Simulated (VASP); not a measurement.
Input of a VASP 6.6.1 run:

File INCAR:

```
PREC = Accurate
ENCUT = 500
EDIFF = 1E-6
ISMEAR = 0
SIGMA = 0.15
LREAL = F
LASPH = T
NELM = 120
ALGO = Normal
ISIF = 2
LWAVE = F
LCHARG = F
GGA = PS
NBANDS = 14
GGA_COMPAT = F
```

File KPOINTS:

```
regular mesh
0
Gamma
  16 16 16
```

The input POSCAR:

```
Rh
1.0
   -0.0000022001      1.8903612336      1.8903748516
    1.8903316638     -0.0000010150      1.8903692794
    1.8903338976      1.8903633574     -0.0000091160
Rh
1
Direct
    0.0000000000      0.0000000000      0.0000000000
```

Potentials or basis: VASP PAW PBE potentials, release 64 (Rh_pv).

The run is started by

```bash
$ cat potpaw_PBE.64/Rh_pv/POTCAR > POTCAR
$ mpirun -np 1 vasp_std > vasp.out
```

Task: What does it give for the band gap on the k mesh?

Result: Zero (an odd number of electrons rules out a gap without spin polarisation).

Task: Predict the pressure.

Result: 0.0 GPa.

Caveat: the PAW data sets were made with another functional, which shifts forces and pressure a little.

Time and hardware: the PBEsol single point behind this needed 38 s of wall time on one MPI rank of Intel Xeon (Emerald Rapids). The host was shared, so the time is rough.
